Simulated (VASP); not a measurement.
Set up this calculation in VASP 6.6.1, as the native input.

* Task: single point
* Functional: PBE
* Potentials or basis: VASP PAW PBE potentials, release 64 (Cu, Sb)
* Cutoff: 600 eV
* k mesh: 6 × 6 × 6
* Occupations: gaussian, width 0.05 eV
* Spin: no spin polarisation
* Dipole correction: no
* Further INCAR settings: ALGO = Normal; EDIFF = 1e-06; NBANDS = 15

The structure of CuSb lies in POSCAR:

```
CuSb
1.0
    0.0000000000      2.7476957006      2.7476957006
    2.7476957006      0.0000000000      2.7476957006
    2.7476957006      2.7476957006      0.0000000000
Cu Sb
1 1
Direct
    0.0000000000      0.0000000000      0.0000000000
    0.2500000000      0.2500000000      0.2500000000
```

One way to write it, as run:

INCAR

```
SYSTEM = CuSb
PREC     = Accurate       ! precision mode
ENCUT    = 600            ! plane-wave cutoff, eV
EDIFF    = 1E-6           ! SCF threshold, eV
ISMEAR   = 0              ! smearing method
SIGMA    = 0.05           ! smearing width, eV
LREAL    = .False.        ! projectors in reciprocal space
LASPH    = .True.         ! aspherical terms in the spheres
NELM     = 120            ! most SCF steps
ALGO     = Normal         ! electronic algorithm
ISIF     = 2              ! what is computed and relaxed
LWAVE    = .False.        ! write WAVECAR
LCHARG   = .False.        ! write CHGCAR
GGA      = PE             ! functional
NBANDS   = 15             ! bands
GGA_COMPAT= .False.
```

KPOINTS

```
regular mesh
0
Gamma
  6 6 6
  0 0 0
```

Potentials or basis: VASP PAW PBE potentials, release 64 (Cu, Sb).

Launch:

```bash
$ cat potpaw_PBE.64/Cu/POTCAR potpaw_PBE.64/Sb/POTCAR > POTCAR
$ mpirun -np 1 vasp_std > vasp.out
```

Results of the run:

```yaml
Pressure: 18.1 GPa
Band_gap_on_the_k_mesh: zero (bands 8 and 9 overlap by 4.86 eV)
```

Caveat: the cell stands under pressure; spin-orbit coupling is left out, which moves the levels of the heavy elements.

Run time: 17 s on 1 thread of Intel(R) Xeon(R) Processor (Emerald Rapids), on a shared host, peak memory 0.18 GiB.
